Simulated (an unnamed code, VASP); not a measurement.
**Two plane-wave programs on SrTiO3**

Contents of POSCAR:

```
SrTiO3
1.0
    3.9068515029      0.0000000000      0.0000000000
    0.0000000000      3.9068515029      0.0000000000
    0.0000000000      0.0000000000      3.9068515029
Sr Ti O
1 1 3
Direct
    0.0000000000      0.0000000000      0.0000000000
    0.5000000000      0.5000000000      0.5000000000
    0.5000000000      0.0000000000      0.5000000000
    0.5000000000      0.5000000000      0.0000000000
    0.0000000000      0.5000000000      0.5000000000
```

Contents of INCAR.step1:

```
SYSTEM = SrTiO3
PREC = Accurate
ENCUT = 520
EDIFF = 1E-5
ISMEAR = 0
SIGMA = 0.01
LREAL = .False.
LASPH = .True.
NELM = 100
ALGO = Normal
ISIF = 2
LWAVE = .True.
LCHARG = .False.
NBANDS = 28
GGA = PE
```

Contents of INCAR.step2:

```
SYSTEM = SrTiO3
PREC = Accurate
ENCUT = 520
EDIFF = 1E-6
ISMEAR = 0
SIGMA = 0.01
LREAL = .False.
LASPH = .True.
NELM = 100
ALGO = Normal
ISIF = 2
LWAVE = .False.
LCHARG = .False.
GGA = PE
LHFCALC = .True.
HFSCREEN = 0.2079
PRECFOCK = Fast
NBANDS = 28
ISTART = 1
```

The input KPOINTS:

```
regular mesh
0
Gamma
  4 4 4
  0 0 0
```

Input for the unnamed code:

```yaml
crystal:
  lattice:
    - [3.9068515029, 0.0, 0.0]
    - [0.0, 3.9068515029, 0.0]
    - [0.0, 0.0, 3.9068515029]
  atoms:
    - { symbol: Sr, position: [0.0, 0.0, 0.0] }
    - { symbol: Ti, position: [0.5, 0.5, 0.5] }
    - { symbol: O, position: [0.5, 0.0, 0.5] }
    - { symbol: O, position: [0.5, 0.5, 0.0] }
    - { symbol: O, position: [0.0, 0.5, 0.5] }
kpoints:
  mp_grid: { grid: [4, 4, 4] }
hamiltonian:
  xc: hse06
scf:
  occupations: { method: fixed }
  n_extra_bands: 5
output:
  forces: true
  stress: true
  eigenvalues: true
  write_density: true
  write_potential: true
  elf: true
  volumetric_format: npy
```

Alike in both runs: task single point; functional HSE06; k mesh 4 × 4 × 4; no spin polarisation.

```csv
,VASP,unnamed code
version,VASP 6.6.1,unnamed code
potentials or method,"VASP PAW PBE potentials, release 64 (Sr_sv, Ti_sv, O)","plane waves, PAW"
plane-wave cutoff (eV),520,420
occupations,"gaussian, width 0.01 eV",fixed
valence electrons in the cell,40,40
```

|  | VASP | unnamed code | unnamed code less VASP |
| --- | --- | --- | --- |
| gap on the k mesh at the Fermi level (eV) | 3.29 | 3.32 | +0.036 |
| pressure (GPa) | -1.1 | -1.7 | -0.63 |

The unnamed code's warnings: stress exchange threshold loose, stress scf threshold loose.

Cost of the runs:

- unnamed code: 7.2 s of wall time on 4 threads of an Intel Xeon 6975P-C (Granite Rapids), started by `dft run input.yaml --threads 4 --pin off --max-ram 5529MiB --backend cpu --events-out ev --progress --plain --runs-dir out`.

Each run was timed once on a host shared with other jobs, which can slow it. A run may also have computed things that aren't shown. The unnamed code was a development build.
